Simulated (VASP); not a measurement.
Wanted: the native input for a VASP 6.6.1 run.

| Property | Result |
| --- | --- |
| Task | single point |
| Functional | LDA |
| Potentials or basis | VASP PAW LDA potentials, release 64 (Mg, O) |
| Cutoff | 520 eV |
| k mesh | 9 × 9 × 1 |
| Occupations | gaussian, width 0.02 eV |
| Spin | no spin polarisation |
| Dipole correction | yes |
| Further INCAR settings | ALGO = Normal; EDIFF = 1e-06; NBANDS = 11; NELMDL = -8 |

The structure of MgO lies in POSCAR:

```
MgO
1.0
    3.0820000000      0.0000000000      0.0000000000
   -1.5410000000      2.6690902944      0.0000000000
    0.0000000000      0.0000000000     28.0000000000
Mg O
1 1
Direct
    0.3333333333      0.6666666667      0.5178571429
    0.6666666667      0.3333333333      0.4821428571
```

These files were run (other wordings do the same):

INCAR

```
SYSTEM = MgO
ALGO = Normal
DIPOL = 0.5 0.5 0.500
EDIFF = 1E-6
ENCUT = 520
GGA_COMPAT = .False.
IDIPOL = 3
ISIF = 2
ISMEAR = 0
LASPH = .True.
LCHARG = .False.
LDIPOL = .True.
LREAL = .False.
LWAVE = .False.
NBANDS = 11
NELM = 120
NELMDL = -8
PREC = Accurate
SIGMA = 0.02
```

KPOINTS

```
k-points
0
Gamma
  9 9 1
  0 0 0
```

Potentials or basis: VASP PAW LDA potentials, release 64 (Mg, O).

Run with:

```sh
$ cat potpaw_LDA.64/Mg/POTCAR potpaw_LDA.64/O/POTCAR > POTCAR
$ mpirun -np 1 vasp_std > vasp.out
```

Results of the run:

```yaml
Largest_force: 4.607 eV/Å
Band_gap_on_the_k_mesh: zero (filled and empty bands touch)
```

Wall time 41 s on 1 thread of Intel Xeon 8481C, on a shared host, peak memory 0.26 GiB.
